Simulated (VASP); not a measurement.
# Y2BN3 (P6/mmm) in VASP: notebook

Runs on Y2BN3. Level: PBE. Tasks: single point.

Everything below comes from runs of VASP 6.6.1. Logs are shortened: lines on timing, memory, paths and dates and some standing lists are left out, and cuts for length are marked.

**1. The cell of the first run**

It takes space group P6/mmm (No. 191, hexagonal). The conventional cell has a = 3.584 Å, b = 3.584 Å, c = 8.696 Å, α = 90.00°, β = 90.00°, γ = 120.00°. Y (site symmetry 6mm) has 1 N at 1.98 Å and 1 B at 2.37 Å within 2.6 Å. Within 2.7 Å of B (site symmetry 6/mmm) lie 6 N at 2.07 Å and 2 Y at 2.37 Å. N (site symmetry -6m2) has 3 B at 2.07 Å and 3 N at 2.07 Å within 2.7 Å. N (site symmetry 6/mmm) has 2 Y at 1.98 Å within 2.6 Å.

The cell was generated, and may not be a known phase.

**2. Single point, PBE**

Input file INCAR:

```
SYSTEM = Y2BN3
PREC = Accurate
ENCUT = 600
EDIFF = 1E-6
ISMEAR = 0
SIGMA = 0.15
LREAL = .FALSE.
LASPH = .TRUE.
NELM = 120
ALGO = Normal
ISIF = 2
LWAVE = .FALSE.
LCHARG = .FALSE.
GGA = PE
NBANDS = 29
GGA_COMPAT = .FALSE.
```

Input file KPOINTS:

```
regular mesh
0
G
  4 4 2
  0 0 0
```

Input file POSCAR:

```
Y2BN3
1.0
    3.5838799307      0.0000000000      0.0000000000
   -1.7919399653      3.1037310641      0.0000000000
    0.0000000000      0.0000000000      8.6956209072
Y B N
2 1 3
Direct
    0.0000000000      0.0000000000      0.2274136181
    0.0000000000      0.0000000000      0.7725863819
    0.0000000000      0.0000000000      0.5000000000
    0.3333333333      0.6666666667      0.5000000000
    0.6666666667      0.3333333333      0.5000000000
    0.0000000000      0.0000000000      0.0000000000
```

Potentials or basis: VASP PAW PBE potentials, release 64 (Y_sv, B, N).

Launch:

```sh
$ cat potpaw_PBE.64/Y_sv/POTCAR potpaw_PBE.64/B/POTCAR potpaw_PBE.64/N/POTCAR > POTCAR
$ mpirun -np 1 vasp_std > vasp.out
```

OUTCAR:

```text
SYSTEM = Y2BN3
   PREC = Accurate
   ENCUT = 600
   EDIFF = 1E-6
   ISMEAR = 0
   LREAL = .FALSE.
   LASPH = .TRUE.
   NELM = 120
   ISIF = 2
   GGA = PE

 ion  position               nearest neighbor table
   1  0.000  0.000  0.227-   6 1.98   3 2.37   2 3.96
   2  0.000  0.000  0.773-   6 1.98   3 2.37   1 3.96
   3  0.000  0.000  0.500-   1 2.37   2 2.37
   4  0.333  0.667  0.500-
   5  0.667  0.333  0.500-
   6  0.000  0.000  0.000-   1 1.98   2 1.98

  LATTYP: Found a hexagonal cell.
 ALAT       =     3.5838799307
 C/A-ratio  =     2.4263147972

  Lattice vectors:

 A1 = (   3.5838799307,   0.0000000000,   0.0000000000)
 A2 = (  -1.7919399653,   3.1037310641,   0.0000000000)
 A3 = (   0.0000000000,   0.0000000000,   8.6956209072)

Analysis of symmetry for initial positions (statically):
=====================================================================
 Subroutine PRICEL returns:
 Original cell was already a primitive cell.

 Routine SETGRP: Setting up the symmetry group for a
 hexagonal supercell.

 Subroutine GETGRP returns: Found 24 space group operations
 (whereof 24 operations were pure point group operations)
 out of a pool of 24 trial point group operations.

The static configuration has the point symmetry D_6h.

Analysis of symmetry for dynamics (positions and initial velocities):
=====================================================================
 Subroutine PRICEL returns:
 Original cell was already a primitive cell.

 Routine SETGRP: Setting up the symmetry group for a
 hexagonal supercell.

 Subroutine GETGRP returns: Found 24 space group operations
 (whereof 24 operations were pure point group operations)
 out of a pool of 24 trial point group operations.

The dynamic configuration has the point symmetry D_6h.

 Subroutine INISYM returns: Found 24 space group operations
 (whereof 24 operations are pure point group operations),
 and found     1 'primitive' translations

----------------------------------------------------------------------------------------

                                     Primitive cell

  volume of cell :      96.7249

  direct lattice vectors                    reciprocal lattice vectors
     3.583879931  0.000000000  0.000000000     0.279027205  0.161096432  0.000000000
    -1.791939965  3.103731064  0.000000000     0.000000000  0.322192864  0.000000000
     0.000000000  0.000000000  8.695620907     0.000000000  0.000000000  0.115000414

  length of vectors
     3.583879931  3.583879931  8.695620907     0.322192864  0.322192864  0.115000414

  position of ions in fractional coordinates (direct lattice)
     0.000000000  0.000000000  0.227413618
     0.000000000  0.000000000  0.772586382
     0.000000000  0.000000000  0.500000000
     0.333333333  0.666666667  0.500000000
     0.666666667  0.333333333  0.500000000
     0.000000000  0.000000000  0.000000000

  ion indices of the primitive-cell ions
   primitive index   ion index
                 1           1
                 2           2
                 3           3
                 4           4
                 5           5
                 6           6

----------------------------------------------------------------------------------------

 KPOINTS: regular mesh

Automatic generation of k-mesh.
 Grid dimensions read from file:
 generate k-points for:    4    4    2

 Generating k-lattice:

  Cartesian coordinates                     Fractional coordinates (reciprocal lattice)
     0.069756801  0.040274108  0.000000000     0.250000000  0.000000000  0.000000000
     0.000000000  0.080548216  0.000000000     0.000000000  0.250000000  0.000000000
     0.000000000  0.000000000  0.057500207     0.000000000  0.000000000  0.500000000

  Length of vectors
     0.080548216  0.080548216  0.057500207

  Shift w.r.t. Gamma in fractional coordinates (k-lattice)
     0.000000000  0.000000000  0.000000000

 Subroutine IBZKPT returns following result:
 ===========================================

 Found      8 irreducible k-points:

 Following reciprocal coordinates:
            Coordinates               Weight
  0.000000  0.000000  0.000000      1.000000
  0.250000  0.000000  0.000000      6.000000
  0.500000  0.000000  0.000000      3.000000
  0.250000  0.250000  0.000000      6.000000
  0.000000  0.000000  0.500000      1.000000
  0.250000  0.000000  0.500000      6.000000
  0.500000  0.000000  0.500000      3.000000
  0.250000  0.250000  0.500000      6.000000
   k-points           NKPTS =      8   k-points in BZ     NKDIM =      8   number of bands    NBANDS=     29
   number of dos      NEDOS =    301   number of ions     NIONS =      6
   total plane-waves  NPLWV =  63000
   dimension x,y,z NGX =    30 NGY =   30 NGZ =   70
   dimension x,y,z NGXF=    60 NGYF=   60 NGZF=  140
   ions per type =               2   1   3
   NGX,Y,Z   is equivalent  to a cutoff of  13.92, 13.92, 13.38 a.u.
   NGXF,Y,Z  is equivalent  to a cutoff of  27.83, 27.83, 26.77 a.u.
 SYSTEM =  Y2BN3
   PREC   = accura    normal or accurate (medium, high low for compatibility)
   ISTART =      0    job   : 0-new  1-cont  2-samecut
   ICHARG =      2    charge: 1-file 2-atom 10-const
   ISPIN  =      1    spin polarized calculation?
   LNONCOLLINEAR =      F non collinear calculations
   LSORBIT =      F    spin-orbit coupling
   LASPH  =      T    aspherical Exc in radial PAW
   ENCUT  =  600.0 eV  44.10 Ry    6.64 a.u.   7.16  7.16 17.37*2*pi/ulx,y,z
   NELM   =    120;   NELMIN=  2; NELMDL= -5     # of ELM steps
   EDIFF  = 0.1E-05   stopping-criterion for ELM
   LREAL  =      F    real-space projection
   EDIFFG = 0.1E-04   stopping-criterion for IOM
   NSW    =      0    number of steps for IOM
   IBRION =     -1    ionic relax: 0-MD 1-quasi-New 2-CG
   NFREE  =      0    steps in history (QN), initial steepest desc. (CG)
   ISIF   =      2    stress and relaxation
   ISYM   =      2    0-nonsym 1-usesym 2-fastsym
   POTIM  = 0.5000    time-step for ionic-motion
   TEBEG  =    0.0;   TEEND  =   0.0 temperature during run
   PSTRESS=    0.0 pullay stress
   NELECT =      40.0000    total number of electrons
   NUPDOWN=      -1.0000    fix difference up-down
   EMIN   =  10.00;   EMAX   =-10.00  energy-range for DOS
   EFERMI =   0.00;   METHOD = LEGACY
   ISMEAR =     0;   SIGMA  =   0.15  broadening in eV -4-tet -1-fermi 0-gaus
   EFERMI_NEDOS =   21; number of points for ismear=-14 and -15
   IALGO  =     38    algorithm
   IMIX   =      4    mixing-type and parameters
     AMIX     =   0.40;   BMIX     =  1.00
     AMIX_MAG =   1.60;   BMIX_MAG =  1.00
  volume/ion in A,a.u.               =      16.12       108.79
  Fermi-wavevector in a.u.,A,eV,Ry     =   1.219688  2.304876 20.240558  1.487639
  Thomas-Fermi vector in A             =   2.354932
   LORBIT       =      0    0 simple, 1 ext, 2 COOP (PROOUT), +10 PAW based schemes
   GGA     = PE    functional components
   LHFCALC =     F    Hartree Fock is set to
   AEXX    =    0.0000 exact exchange contribution
   IVDW    =     0    specifies the selected vdW correction
   LEPSILON=     F    determine dielectric tensor
   LRPA    =     F    only Hartree local field effects (RPA)
 non-spin polarized calculation
 Gauss-broadening in eV      SIGMA  =   0.15
  energy-cutoff  :      600.00
  volume of cell :       96.72
 maximum number of plane-waves:      3252
 NGX is ok and might be reduce to    30

 number of electron      39.9999998 magnetization

 Free energy of the ion-electron system (eV)
  ---------------------------------------------------
  ext. energy  EPLUGINS =         0.00000000
  ---------------------------------------------------
  free energy    TOTEN  =       -36.24813408 eV

  energy without entropy =      -36.17648754  energy(sigma->0) =      -36.21231081

 E-fermi :   3.0849     XC(G=0):  -9.9963

 val. band max:        3.0375354926   @ k =   0.2500   0.0000   0.5000
 cond. band min:       3.1029877478   @ k =   0.2500   0.0000   0.0000
 fundamental gap:      0.0654522551
 Fermi energy:         3.0849267707

 k-point     1 :       0.0000    0.0000    0.0000
  band No.  band energies     occupation
      1     -38.8668      2.00000
      2     -38.8608      2.00000
      3     -19.3293      2.00000
      4     -19.0165      2.00000
      5     -18.7912      2.00000
      6     -18.7912      2.00000
[... 21 lines left out ...]
     28       6.4540      0.00000
     29       7.6527      0.00000

 k-point     2 :       0.2500    0.0000    0.0000
  band No.  band energies     occupation
      1     -38.8442      2.00000
      2     -38.8385      2.00000
      3     -19.2739      2.00000
      4     -19.0216      2.00000
      5     -19.0058      2.00000
      6     -18.9811      2.00000
[... 21 lines left out ...]
     28       6.9271      0.00000
     29       7.2710      0.00000

 k-point     3 :       0.5000    0.0000    0.0000
  band No.  band energies     occupation
      1     -38.8215      2.00000
      2     -38.8160      2.00000
      3     -19.2413      2.00000
      4     -19.2186      2.00000
      5     -19.2181      2.00000
      6     -18.9493      2.00000
[... 21 lines left out ...]
     28       7.9092      0.00000
     29       8.3922      0.00000

 k-point     4 :       0.2500    0.2500    0.0000
  band No.  band energies     occupation
      1     -38.8215      2.00000
      2     -38.8160      2.00000
      3     -19.2190      2.00000
      4     -19.1568      2.00000
      5     -19.1367      2.00000
      6     -18.9843      2.00000
[... 21 lines left out ...]
     28       7.0972      0.00000
     29       7.7378      0.00000

 k-point     5 :       0.0000    0.0000    0.5000
  band No.  band energies     occupation
      1     -38.8666      2.00000
      2     -38.8610      2.00000
      3     -19.2803      2.00000
      4     -19.0735      2.00000
      5     -18.7896      2.00000
      6     -18.7896      2.00000
[... 21 lines left out ...]
     28       5.7973      0.00000
     29       8.1746      0.00000

 k-point     6 :       0.2500    0.0000    0.5000
  band No.  band energies     occupation
      1     -38.8441      2.00000
      2     -38.8386      2.00000
      3     -19.2408      2.00000
      4     -19.0328      2.00000
      5     -19.0159      2.00000
      6     -18.9979      2.00000
[... 21 lines left out ...]
     28       6.7811      0.00000
     29       6.9971      0.00000

 k-point     7 :       0.5000    0.0000    0.5000
  band No.  band energies     occupation
      1     -38.8214      2.00000
      2     -38.8160      2.00000
      3     -19.2323      2.00000
      4     -19.2277      2.00000
      5     -19.2008      2.00000
      6     -18.9688      2.00000
[... 21 lines left out ...]
     28       7.7480      0.00000
     29       8.4116      0.00000

 k-point     8 :       0.2500    0.2500    0.5000
  band No.  band energies     occupation
      1     -38.8214      2.00000
      2     -38.8160      2.00000
      3     -19.2009      2.00000
      4     -19.1497      2.00000
      5     -19.1447      2.00000
      6     -18.9805      2.00000
[... 21 lines left out ...]
     28       6.9580      0.00000
     29       8.6341      0.00000

------------------------ aborting loop because EDIFF is reached ----------------------------------------

  FORCE on cell =-STRESS in cart. coord.  units (eV):
  Direction    XX          YY          ZZ          XY          YZ          ZX
  --------------------------------------------------------------------------------------
  -------------------------------------------------------------------------------------
  Total       -0.0888841     -0.0888841     -0.0420057     -0.0000000      0.0000000     -0.0000000
  in kB       -1.4723016     -1.4723016     -0.6957937     -0.0000000      0.0000000     -0.0000000
  external PRESSURE =      -1.2134656 kB  Pullay stress =       0.0000000 kB

 VOLUME and BASIS-vectors are now :
 -----------------------------------------------------------------------------
  energy-cutoff  :      600.00
  volume of cell :       96.72
      direct lattice vectors                 reciprocal lattice vectors
     3.583879931  0.000000000  0.000000000     0.279027205  0.161096432  0.000000000
    -1.791939965  3.103731064  0.000000000     0.000000000  0.322192864  0.000000000
     0.000000000  0.000000000  8.695620907     0.000000000  0.000000000  0.115000414

 POSITION                                       TOTAL-FORCE (eV/Angst)
 -----------------------------------------------------------------------------------
      0.00000      0.00000      1.97750         0.000000      0.000000     -0.010018
      0.00000      0.00000      6.71812         0.000000     -0.000000      0.010018
      0.00000      0.00000      4.34781         0.000000      0.000000      0.000000
     -0.00000      2.06915      4.34781        -0.000000      0.000000      0.000000
      1.79194      1.03458      4.34781         0.000000     -0.000000      0.000000
      0.00000      0.00000      0.00000         0.000000      0.000000      0.000000
 -----------------------------------------------------------------------------------
    total drift:                                0.000000     -0.000000      0.000000

  FREE ENERGIE OF THE ION-ELECTRON SYSTEM (eV)
  ---------------------------------------------------
  free  energy   TOTEN  =       -36.2481340845 eV

  energy  without entropy=      -36.1764875410  energy(sigma->0) =      -36.21231081
```

Wall time 51 s (1 thread of Intel Xeon 8481C, shared host); peak memory 0.26 GiB.

Results:

| Quantity | Value |
| --- | --- |
| Free energy | -36.2481 eV |
| Pressure | -0.1 GPa |
| Largest force | 0.010 eV/Å |
| Band gap on the k mesh | zero (bands 20 and 21 overlap by 1.57 eV) |

Forces in eV/Å, atoms in the order of the input:
```
Y    0.000  0.000 -0.010
Y    0.000  0.000  0.010
B    0.000  0.000  0.000
N    0.000  0.000  0.000
N    0.000  0.000  0.000
N    0.000  0.000  0.000
```

Stress tensor (GPa, compression positive):
```
-0.15  0.00  0.00
 0.00 -0.15  0.00
 0.00  0.00 -0.07
```

Levels at points of the mesh, in eV from the Fermi level:
| k point | band 17 | band 18 | band 19 | band 20 | band 21 | band 22 |
| --- | --- | --- | --- | --- | --- | --- |
| (0.00, 0.00, 0.00) | -2.08 | -2.07 | -1.42 | -0.49 | -0.21 | -0.21 |
| (0.50, 0.00, 0.00) | -1.73 | -0.66 | -0.17 | 0.85 | 0.93 | 2.04 |
| (0.00, 0.00, 0.50) | -2.76 | -1.69 | -1.46 | -0.30 | -0.30 | 0.05 |
| (0.50, 0.00, 0.50) | -1.37 | -0.71 | -0.09 | 0.03 | 0.77 | 1.36 |

Caveat: the k points lie up to 0.51 Å⁻¹ apart, too coarse for converged energies and pressures of a metal.

**3. Single point, PBE**

This run uses another cell than the first one, of 16.63 Å³/atom.

Input file INCAR:

```
SYSTEM = Y2BN3
  PREC = Accurate
  ENCUT = 600
  EDIFF = 1E-6
  ISMEAR = 0
  SIGMA = 0.15
  LREAL = .FALSE.
  LASPH = .TRUE.
  NELM = 120
  ALGO = Normal
  ISIF = 2
  LWAVE = .FALSE.
  LCHARG = .TRUE.
  GGA = PE
  LELF = .TRUE.
  LVHAR = .TRUE.
  NBANDS = 29
  GGA_COMPAT = .FALSE.
```

Input file KPOINTS:

```
Automatic mesh
0
G
  3 3 2
  0 0 0
```

Input file POSCAR:

```
Y2BN3
1.0
    3.8669867434      0.0000000000      0.0000000000
   -1.9334933717      3.3489087559      0.0000000000
    0.0000000000      0.0000000000      7.7036110554
Y B N
2 1 3
Direct
    0.0000000000      0.0000000000      0.7106515051
    0.0000000000      0.0000000000      0.2893484949
    0.0000000000      0.0000000000      0.0000000000
    0.5000000000      0.0000000000      0.0000000000
    0.0000000000      0.5000000000      0.0000000000
    0.5000000000      0.5000000000      0.0000000000
```

Potentials or basis: VASP PAW PBE potentials, release 64 (Y_sv, B, N).

Launch:

```sh
$ cat potpaw_PBE.64/Y_sv/POTCAR potpaw_PBE.64/B/POTCAR potpaw_PBE.64/N/POTCAR > POTCAR
$ mpirun -np 1 vasp_std > vasp.out
```

It took 50 s on 1 thread of Intel Xeon 8481C, shared host; peak memory 0.25 GiB.

Results (log left out):

- Free energy: -33.0681 eV
- Pressure: 0.0 GPa
- Largest force: 0.012 eV/Å
- Band gap on the k mesh: zero (bands 20 and 21 overlap by 1.53 eV)

Forces on the atoms (eV/Å):
```
Y    0.000  0.000  0.012
Y    0.000  0.000 -0.012
B    0.000  0.000  0.000
N    0.000  0.000  0.000
N    0.000  0.000  0.000
N    0.000  0.000  0.000
```

Stress tensor (GPa, compression positive):
```
-0.14  0.00  0.00
 0.00 -0.14  0.00
 0.00  0.00  0.25
```

Levels at points of the mesh, in eV from the Fermi level:
```csv
k point,band 16,band 17,band 18,band 19,band 20,band 21,band 22,band 23,band 24,band 25
"(0.00, 0.00, 0.00)",-3.37,-2.85,-1.16,-1.16,-0.98,1.67,1.92,1.92,2.01,2.86
"(0.00, 0.00, 0.50)",-2.91,-2.28,-1.18,-1.18,-1.16,-0.93,2.32,2.32,2.49,2.49
```

Caveat: the k points lie up to 0.63 Å⁻¹ apart, too coarse for converged energies and pressures of a metal.

The gap in the log of VASP goes by the Fermi energy; the results here count the filled bands.